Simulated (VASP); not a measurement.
Here is a VASP 6.6.1 calculation.

Contents of INCAR:

```
PREC = Accurate
ENCUT = 500
EDIFF = 1E-8
ISMEAR = 0
SIGMA = 0.01
LREAL = F
LASPH = T
NELM = 120
ALGO = Normal
ISIF = 2
LWAVE = F
LCHARG = T
GGA = PE
NBANDS = 16
IBRION = 8
NSW = 1
LEPSILON = T
GGA_COMPAT = F
```

KPOINTS

```
regular mesh
0
Gamma
  8 8 8
```

File POSCAR:

```
GaP
1.0
    0.0000000000      2.7252500000      2.7252500000
    2.7252500000      0.0000000000      2.7252500000
    2.7252500000      2.7252500000      0.0000000000
Ga P
1 1
Direct
    0.0000000000      0.0000000000      0.0000000000
    0.2500000000      0.2500000000      0.2500000000
```

Potentials or basis: VASP PAW PBE potentials, release 64 (Ga_d, P).

Run with:

```console
$ cat potpaw_PBE.64/Ga_d/POTCAR potpaw_PBE.64/P/POTCAR > POTCAR
$ mpirun -np 1 vasp_std > vasp.out
```

Estimate the electronic dielectric tensor (diagonal).

11.18.

Estimate the Born charges (mean of the diagonal).

Ga +2.22; P -2.22 e.

Predict the highest phonon frequency at Γ, LO-TO splitting left out.

357 cm⁻¹.

Phonon frequencies in cm⁻¹ (negative: imaginary):
| q point | frequencies |
| --- | --- |
| (0.000, 0.000, 0.000) | 0 0 0 357 357 357 |

Caveat: the cell stands under pressure or tension, which shifts response properties.

The PBE phonon run behind this took 8.6 min of wall time on one MPI rank of Intel Xeon (Emerald Rapids). The host was shared, so the time is rough.
